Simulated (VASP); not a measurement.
# Cd2S (P3m1) in VASP: single point with r2SCAN

Aim: the single point of Cd2S with r2SCAN.

Program: VASP 6.6.1. These are calculated values, not measurements. Logs are shortened: lines on timing, memory, paths and dates and some standing lists are left out, and cuts for length are marked.

**1. The cell of the first run**

Symmetry: P3m1, No. 156, trigonal system. Conventional cell: a = 3.963 Å, b = 3.963 Å, c = 5.809 Å, α = 90.00°, β = 90.00°, γ = 120.00°. Within 3.4 Å of Cd (site symmetry 3m) lie 3 S at 2.60 Å and 3 Cd at 3.08 Å. Cd (site symmetry 3m) has 2 S at 2.52 to 3.29 Å and 3 Cd at 3.08 Å within 3.3 Å. Within 3.3 Å of S (site symmetry 3m) lie 5 Cd at 2.52 to 3.29 Å.

**2. Single point, r2SCAN**

The input, POSCAR:

```
Cd2S
1.0
    3.9626700490      0.0000000000      0.0000000000
   -1.9813350245      3.4317729293      0.0000000000
    0.0000000000      0.0000000000      5.8091920000
Cd S
2 1
Direct
    0.6666666700      0.3333333300      0.5787350000
    0.3333333300      0.6666666700      0.9327170000
    0.3333333300      0.6666666700      0.3657050000
```

The input, INCAR.step1:

```
SYSTEM = Cd2S
PREC     = Accurate       ! precision mode
ENCUT    = 550            ! plane-wave cutoff, eV
ISMEAR   = 0              ! smearing method
SIGMA    = 0.1            ! smearing width, eV
LREAL    = .False.        ! projectors in reciprocal space
LASPH    = .True.         ! aspherical terms in the spheres
NELM     = 120            ! most SCF steps
NBANDS   = 22             ! bands
GGA      = PE             ! functional
ALGO     = Normal         ! electronic algorithm
EDIFF    = 1E-5           ! SCF threshold, eV
LWAVE    = .True.         ! write WAVECAR
LCHARG   = .False.        ! write CHGCAR
GGA_COMPAT= .False.
```

The input, INCAR.step2:

```
SYSTEM = Cd2S
PREC     = Accurate       ! precision mode
ENCUT    = 550            ! plane-wave cutoff, eV
EDIFF    = 1E-6           ! SCF threshold, eV
ISMEAR   = 0              ! smearing method
SIGMA    = 0.1            ! smearing width, eV
LREAL    = .False.        ! projectors in reciprocal space
LASPH    = .True.         ! aspherical terms in the spheres
NELM     = 120            ! most SCF steps
ALGO     = Normal         ! electronic algorithm
ISIF     = 2              ! what is computed and relaxed
LWAVE    = .False.        ! write WAVECAR
LCHARG   = .False.        ! write CHGCAR
METAGGA  = R2SCAN         ! meta-GGA
LMIXTAU  = .True.       
NBANDS   = 22             ! bands
ISTART   = 1            
GGA_COMPAT= .False.
```

The input, KPOINTS:

```
Automatic mesh
0
Gamma
  6 6 4
  0 0 0
```

Potentials or basis: VASP PAW PBE potentials, release 64 (Cd, S).

Run with:

```
$ cat potpaw_PBE.64/Cd/POTCAR potpaw_PBE.64/S/POTCAR > POTCAR
$ cp INCAR.step1 INCAR
$ mpirun -np 1 vasp_std > vasp.out
$ cp INCAR.step2 INCAR
$ mpirun -np 1 vasp_std > vasp.out
```

OUTCAR:

```text
SYSTEM = Cd2S
   PREC = Accurate
   ENCUT = 550
   EDIFF = 1E-6
   ISMEAR = 0
   LREAL = .False.
   LASPH = .True.
   NELM = 120
   ISIF = 2
   METAGGA = R2SCAN
   ISTART = 1

 ion  position               nearest neighbor table
   1  0.667  0.333  0.579-   3 2.60   3 2.60   3 2.60   2 3.08   2 3.08   2 3.08
   2  0.333  0.667  0.933-   3 2.52   1 3.08   1 3.08   1 3.08
   3  0.333  0.667  0.366-   2 2.52   1 2.60   1 2.60   1 2.60

  LATTYP: Found a hexagonal cell.
 ALAT       =     3.9626700490
 C/A-ratio  =     1.4659792332

  Lattice vectors:

 A1 = (   3.9626700490,   0.0000000000,   0.0000000000)
 A2 = (  -1.9813350245,   3.4317729293,   0.0000000000)
 A3 = (   0.0000000000,   0.0000000000,   5.8091920000)

Analysis of symmetry for initial positions (statically):
=====================================================================
 Subroutine PRICEL returns:
 Original cell was already a primitive cell.

 Routine SETGRP: Setting up the symmetry group for a
 hexagonal supercell.

 Subroutine GETGRP returns: Found  6 space group operations
 (whereof  6 operations were pure point group operations)
 out of a pool of 24 trial point group operations.

The static configuration has the point symmetry C_3v.

Analysis of symmetry for dynamics (positions and initial velocities):
=====================================================================
 Subroutine PRICEL returns:
 Original cell was already a primitive cell.

 Routine SETGRP: Setting up the symmetry group for a
 hexagonal supercell.

 Subroutine GETGRP returns: Found  6 space group operations
 (whereof  6 operations were pure point group operations)
 out of a pool of 24 trial point group operations.

The dynamic configuration has the point symmetry C_3v.

 Subroutine INISYM returns: Found  6 space group operations
 (whereof  6 operations are pure point group operations),
 and found     1 'primitive' translations

----------------------------------------------------------------------------------------

                                     Primitive cell

  volume of cell :      78.9991

  direct lattice vectors                    reciprocal lattice vectors
     3.962670049  0.000000000  0.000000000     0.252355101  0.145697285  0.000000000
[... 82 lines left out ...]
   LNONCOLLINEAR =      F non collinear calculations
   LSORBIT =      F    spin-orbit coupling
   LASPH  =      T    aspherical Exc in radial PAW
   ENCUT  =  550.0 eV  40.42 Ry    6.36 a.u.   7.58  7.58 11.11*2*pi/ulx,y,z
   NELM   =    120;   NELMIN=  2; NELMDL=  0     # of ELM steps
   EDIFF  = 0.1E-05   stopping-criterion for ELM
   LREAL  =      F    real-space projection
   EDIFFG = 0.1E-04   stopping-criterion for IOM
   NSW    =      0    number of steps for IOM
   IBRION =     -1    ionic relax: 0-MD 1-quasi-New 2-CG
   NFREE  =      0    steps in history (QN), initial steepest desc. (CG)
   ISIF   =      2    stress and relaxation
   ISYM   =      2    0-nonsym 1-usesym 2-fastsym
   POTIM  = 0.5000    time-step for ionic-motion
   TEBEG  =    0.0;   TEEND  =   0.0 temperature during run
   PSTRESS=    0.0 pullay stress
   NELECT =      30.0000    total number of electrons
   NUPDOWN=      -1.0000    fix difference up-down
   EMIN   =  10.00;   EMAX   =-10.00  energy-range for DOS
   EFERMI =   0.00;   METHOD = LEGACY
   ISMEAR =     0;   SIGMA  =   0.10  broadening in eV -4-tet -1-fermi 0-gaus
   EFERMI_NEDOS =   21; number of points for ismear=-14 and -15
   IALGO  =     38    algorithm
   IMIX   =      4    mixing-type and parameters
     AMIX     =   0.40;   BMIX     =  1.00
     AMIX_MAG =   1.60;   BMIX_MAG =  1.00
  volume/ion in A,a.u.               =      26.33       177.70
  Fermi-wavevector in a.u.,A,eV,Ry     =   1.185517  2.240303 19.122322  1.405451
  Thomas-Fermi vector in A             =   2.321709
   LORBIT       =      0    0 simple, 1 ext, 2 COOP (PROOUT), +10 PAW based schemes
   METAGGA = R2SCAN    functional components
   LHFCALC =     F    Hartree Fock is set to
   AEXX    =    0.0000 exact exchange contribution
   IVDW    =     0    specifies the selected vdW correction
   LEPSILON=     F    determine dielectric tensor
   LRPA    =     F    only Hartree local field effects (RPA)
 non-spin polarized calculation
 Gauss-broadening in eV      SIGMA  =   0.10
  energy-cutoff  :      550.00
  volume of cell :       79.00
 maximum number of plane-waves:      2339
   NGX = 15   NGY = 15   NGZ = 23

 number of electron      29.9999999 magnetization

 Free energy of the ion-electron system (eV)
  ---------------------------------------------------
  ext. energy  EPLUGINS =         0.00000000
  ---------------------------------------------------
  free energy    TOTEN  =       -49.03590226 eV

  energy without entropy =      -49.03494715  energy(sigma->0) =      -49.03542470

 E-fermi :   1.5459     XC(G=0):  -9.8510

 val. band max:        1.4349607101   @ k =   0.3333   0.3333   0.2500
 cond. band min:       1.6705208544   @ k =   0.5000   0.0000   0.2500
 fundamental gap:      0.2355601443
 Fermi energy:         1.5458505844

 k-point     1 :       0.0000    0.0000    0.0000
  band No.  band energies     occupation
      1     -12.0125      2.00000
      2      -7.5277      2.00000
      3      -7.5277      2.00000
      4      -7.4227      2.00000
      5      -7.4227      2.00000
      6      -7.3533      2.00000
[... 589 lines left out ...]
     21      10.5931      0.00000
     22      10.9931      0.00000

------------------------ aborting loop because EDIFF is reached ----------------------------------------

  FORCE on cell =-STRESS in cart. coord.  units (eV):
  Direction    XX          YY          ZZ          XY          YZ          ZX
  --------------------------------------------------------------------------------------
  -------------------------------------------------------------------------------------
  Total       -0.7487666     -0.7487666     -0.8200935      0.0000000      0.0000000      0.0000000
  in kB      -15.1857006    -15.1857006    -16.6322791      0.0000000      0.0000000      0.0000000
  external PRESSURE =     -15.6678934 kB  Pullay stress =       0.0000000 kB

 VOLUME and BASIS-vectors are now :
 -----------------------------------------------------------------------------
  energy-cutoff  :      550.00
  volume of cell :       79.00
      direct lattice vectors                 reciprocal lattice vectors
     3.962670049  0.000000000  0.000000000     0.252355101  0.145697285  0.000000000
    -1.981335025  3.431772929  0.000000000     0.000000000  0.291394571  0.000000000
     0.000000000  0.000000000  5.809192000     0.000000000  0.000000000  0.172140979

 POSITION                                       TOTAL-FORCE (eV/Angst)
 -----------------------------------------------------------------------------------
      1.98134      1.14392      3.36198        -0.000000     -0.000000      0.003099
     -0.00000      2.28785      5.41833         0.000000     -0.000000      0.014163
     -0.00000      2.28785      2.12445        -0.000000      0.000000     -0.017263
 -----------------------------------------------------------------------------------
    total drift:                                0.000012     -0.000007      0.000446

  FREE ENERGIE OF THE ION-ELECTRON SYSTEM (eV)
  ---------------------------------------------------
  free  energy   TOTEN  =       -49.0359022600 eV

  energy  without entropy=      -49.0349471481  energy(sigma->0) =      -49.03542470
```

OSZICAR.step1:

```text
N       E                     dE             d eps       ncg     rms          rms(c)
DAV:   1     0.214975377461E+03    0.21498E+03   -0.15357E+04  1056   0.132E+03
DAV:   2     0.272159194926E+01   -0.21225E+03   -0.20317E+03  1178   0.333E+02
DAV:   3    -0.695645858800E+01   -0.96781E+01   -0.96219E+01  1266   0.719E+01
DAV:   4    -0.703807269241E+01   -0.81614E-01   -0.81593E-01  1176   0.620E+00
DAV:   5    -0.703914299897E+01   -0.10703E-02   -0.10703E-02  1278   0.685E-01    0.825E+00
DAV:   6    -0.623744094215E+01    0.80170E+00   -0.16483E+00  1344   0.119E+01    0.614E+00
DAV:   7    -0.623141838252E+01    0.60226E-02   -0.45350E-01  1248   0.419E+00    0.296E+00
DAV:   8    -0.622834598919E+01    0.30724E-02   -0.63937E-02  1200   0.231E+00    0.344E-01
DAV:   9    -0.622570236040E+01    0.26436E-02   -0.14917E-02  1294   0.116E+00    0.197E-01
DAV:  10    -0.622585862645E+01   -0.15627E-03   -0.11403E-03  1194   0.294E-01    0.111E-01
DAV:  11    -0.622590012961E+01   -0.41503E-04   -0.21193E-04  1176   0.107E-01    0.314E-02
DAV:  12    -0.622589500629E+01    0.51233E-05   -0.46699E-05  1134   0.435E-02
   1 F= -.62258950E+01 E0= -.62244039E+01  d E =-.298215E-02
```

Wall time 2.7 min (1 thread of Intel Xeon (Emerald Rapids), shared host); peak memory 0.23 GiB.

What came out:

| Property | Result |
| --- | --- |
| Free energy | -49.0359 eV |
| Pressure | -1.6 GPa |
| Largest force | 0.017 eV/Å |
| Band gap on the k mesh | 0.24 eV (least direct gap 0.65 eV) |

Forces on the atoms (eV/Å):
```
Cd   0.000  0.000  0.003
Cd   0.000  0.000  0.014
S    0.000  0.000 -0.017
```

Caveat: the PAW data sets were made with another functional, which shifts forces and pressure a little. A k mesh can miss the band edges.
